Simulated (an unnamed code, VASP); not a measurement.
**One calculation of CoRu, two programs**

File INCAR:

```
PREC     = Accurate       # precision mode
ENCUT    = 600            # plane-wave cutoff, eV
EDIFF    = 1E-6           # SCF threshold, eV
ISMEAR   = 0              # smearing method
SIGMA    = 0.1            # smearing width, eV
LREAL    = F              # projectors in reciprocal space
LASPH    = T              # aspherical terms in the spheres
NELM     = 200            # most SCF steps
ALGO     = Normal         # electronic algorithm
ISIF     = 2              # what is computed and relaxed
LWAVE    = F              # write WAVECAR
LCHARG   = F              # write CHGCAR
ISPIN    = 2              # spin polarisation
MAGMOM   = 3 0            # initial moments
LORBIT   = 11             # projections on sites
LMAXMIX  = 4              # l up to which the mixer works
GGA      = PE             # functional
NBANDS   = 22             # bands
GGA_COMPAT= F
```

File KPOINTS:

```
Automatic mesh
0
Gamma
  6 6 4
```

File POSCAR:

```
CoRu
1.0
    2.5735231100      0.0000000000      0.0000000000
   -1.2867615500      2.2287363900      0.0000000000
    0.0000000000      0.0000000000      4.1128667900
Co Ru
1 1
Direct
    0.0000000000      0.0000000000      0.5000000000
    0.0000000000      0.0000000000      0.0000000000
```

Input for the unnamed code:

```yaml
crystal:
  lattice:
    - [2.57352311, 0.0, 0.0]
    - [-1.28676155, 2.22873639, 0.0]
    - [0.0, 0.0, 4.11286679]
  atoms:
    - { symbol: Co, position: [0.0, 0.0, 0.5], spin: 3.0 }
    - { symbol: Ru, position: [0.0, 0.0, 0.0] }
basis:
  ecutwfc: 420
kpoints:
  mp_grid: { grid: [6, 6, 4] }
hamiltonian:
  xc: pbe
scf:
  occupations: { method: gaussian, width: 0.1 }
  lower_state_search: "off"
output:
  forces: true
  stress: true
  eigenvalues: true
  populations: true
magnetization:
  spin_polarized: true
```

Alike in both runs: task single point; functional PBE; k mesh 6 × 6 × 4; occupations gaussian, width 0.1 eV; collinear spin.

|  | VASP | unnamed code |
| --- | --- | --- |
| version | VASP 6.6.1 | unnamed code |
| potentials or method | VASP PAW PBE potentials, release 64 (Co, Ru_pv) | scalar-relativistic, plane waves, PAW |
| plane-wave cutoff (eV) | 600 | 420 |
| valence electrons in the cell | 23 | 33 |

|  | VASP | unnamed code | unnamed code less VASP |
| --- | --- | --- | --- |
| gap on the k mesh at the Fermi level (eV) | none | none | - |
| pressure (GPa) | 50.4 | 50.2 | -0.27 |
| traceless stress, the component that is largest in VASP (GPa) | 54.63 | 53.36 | -1.271 |
| net moment per atom (μB) | 0.23 | 0.22 | -0.008 |
| size of the moment on the site where the two differ most (μB) | 0.08 | 0.06 | -0.020 |

Site moments also hang on the region over which each program counts them. A gap of «none» marks a metal or a gap that the smearing closes. Both programs put the cell under a high pressure, so it lies far from rest at this level. VASP's potentials hold 23 valence electrons a cell and the unnamed code's 33, so a difference there can come from the potentials and not from the codes.

The k mesh is coarse, so the values compare programs but aren't converged.

Time and hardware:

- unnamed code: 2.8 s of wall time on 1 thread of an Intel Xeon Platinum 8488C (Sapphire Rapids), started by `dft run input.yaml --threads 1 --pin off --max-ram 2560MiB --backend cpu --events-out ev --progress --plain --runs-dir out`.

Each run was timed once on a shared host, so it is rough. A time includes anything else that the run computed. The unnamed code was a development build.
